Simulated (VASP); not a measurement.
Crystal: Be2Se.

```xyz
3
Lattice="0.0000 2.7350 2.7350 2.7350 0.0000 2.7350 2.7350 2.7350 0.0000" Properties=species:S:1:pos:R:3 pbc="T T T"
Be    1.3675    1.3675    1.3675
Be    4.1025    4.1025    4.1025
Se    0.0000    0.0000    0.0000
```

| Quantity | Value |
| --- | --- |
| Program | VASP 6.6.1 |
| Task | relaxation of cell and atoms |
| Functional | PBE |
| Potentials or basis | VASP PAW PBE potentials, release 64 (Be, Se) |
| Cutoff | 600 eV |
| k mesh | 6 × 6 × 6 |
| Occupations | gaussian, width 0.2 eV |
| Spin | no spin polarisation |

At the start: pressure 7.2 GPa; volume 13.64 Å³/atom.

Question: How do energy, volume and symmetry change on relaxing?

Answer: Over 3 steps the energy falls by 35.7 meV/atom and the volume is 15.39 Å³/atom (+12.8 %); space group Fm-3m (No. 225, to 0.1 Å) before and after.

Step by step:
| step | energy change (eV) | largest force (eV/Å) | pressure (GPa) | volume (Å³) |
| --- | --- | --- | --- | --- |
| 1 | 0.0000 | 0.0000 | 7.15 | 40.92 |
| 2 | -0.0999 | 0.0000 | 1.71 | 44.63 |
| 3 | -0.1072 | 0.0000 | -0.13 | 46.17 |

Final structure:
```
CELL_PARAMETERS angstrom
0.00000 2.84736 2.84736
2.84736 0.00000 2.84736
2.84736 2.84736 0.00000
ATOMIC_POSITIONS crystal
Be 0.25000 0.25000 0.25000
Be 0.75000 0.75000 0.75000
Se 0.00000 0.00000 0.00000
```

Time and hardware: the PBE cell relaxation behind this (3 atoms in its input) took 16 s of wall time on one MPI rank of Intel Xeon 8481C. Launch command: `mpirun -np 1 vasp_std > vasp.out`. The host was shared, so the time is rough.
